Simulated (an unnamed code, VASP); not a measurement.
**Two plane-wave programs on TiAl**

```
Ti Al
1.0
     3.12421    0.00000    0.00000
     0.00000    3.12421    0.00000
     0.00000    0.00000    3.12421
Ti Al
1 1
Direct
  0.00000 0.00000 0.00000
  0.50000 0.50000 0.50000
```

Alike in both runs: functional LDA; k mesh 14 × 14 × 14; occupations gaussian, width 0.1 eV; no spin polarisation.

The unnamed code relaxed the structure, and its values are those at the end. VASP's run is a single point on that final structure, the one shown.

|  | VASP | unnamed code |
| --- | --- | --- |
| version | VASP 6.6.1 | unnamed code |
| potentials or method | VASP PAW LDA potentials, release 64 (Ti_sv, Al), cutoff 520 eV | scalar-relativistic, plane waves, PAW |
| valence electrons in the cell | 15 | 15 |

```csv
,VASP,unnamed code,unnamed code less VASP
gap on the k mesh at the Fermi level (eV),none,none,-
pressure (GPa),0.2,0.0,-0.17
```

LDA's correlation is that of Perdew and Zunger in VASP and of Perdew and Wang (1992) in the unnamed code. A gap of «none» marks a metal or a gap that the smearing closes.

How long it took:

|  | unnamed code | VASP |
| --- | --- | --- |
| wall time | 6 s | not given |
| run on | 2 threads | 1 core |
| processor | Arm Neoverse V2 | Intel Xeon 6975P-C |
| launch command | `dft run input.yaml --threads 2 --pin off --max-ram 5120MiB --backend cpu --events-out ev --progress --plain --runs-dir out` | `mpirun -np 1 vasp_std > vasp.out` |

Each run was timed once on a shared host, so it is rough. The unnamed code's time covers its whole relaxation, of 5 steps. The unnamed code was a development build. These times show the scale of the cost.
